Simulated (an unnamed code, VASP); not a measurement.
One calculation of AlNi3, two programs

```
Al Ni
1.0
     0.00000    2.82963    2.82963
     2.82963    0.00000    2.82963
     2.82963    2.82963    0.00000
Al Ni
1 3
Cartesian
  2.8296 2.8296 2.8296
  1.4148 1.4148 1.4148
  0.0000 0.0000 0.0000
  4.2444 4.2444 4.2444
```

Alike in both runs: task single point; functional r2SCAN; k mesh 14 × 14 × 14; occupations gaussian, width 0.1 eV; no spin polarisation.

|  | VASP | unnamed code |
| --- | --- | --- |
| version | VASP 6.6.1 | unnamed code |
| potentials or method | VASP PAW PBE potentials, release 64 (Al, Ni) | scalar-relativistic, plane waves, PAW |
| plane-wave cutoff (eV) | 520 | 500 |
| valence electrons in the cell | 33 | 57 |

The unnamed code gave:

```
gap on the k mesh at the Fermi level (eV) : none
pressure (GPa)                            : -5.6
```

Which values does VASP return?

gap on the k mesh at the Fermi level (eV): none; pressure (GPa): -5.4.

VASP's potentials were made for PBE, not for r2SCAN. A gap of «none» marks a metal or a gap that the smearing closes. VASP's potentials hold 33 valence electrons a cell and the unnamed code's 57, so a difference there can come from the potentials and not from the codes.

How long it took:

|  | VASP | unnamed code |
| --- | --- | --- |
| wall time | not given | 26 s |
| run on | 1 core | 1 thread |
| processor | Intel Xeon 8259CL | Intel Xeon at 2.7 GHz |
| launch command | `mpirun -np 1 vasp_std > vasp.out` | `dft run input.yaml --threads 1 --pin off --max-ram 2560MiB --backend cpu --events-out ev --progress --plain --runs-dir out` |

Each run was timed once on a shared host, so it is rough. A run may also have computed things that aren't shown. The unnamed code was a development build. These times show the scale of the cost.
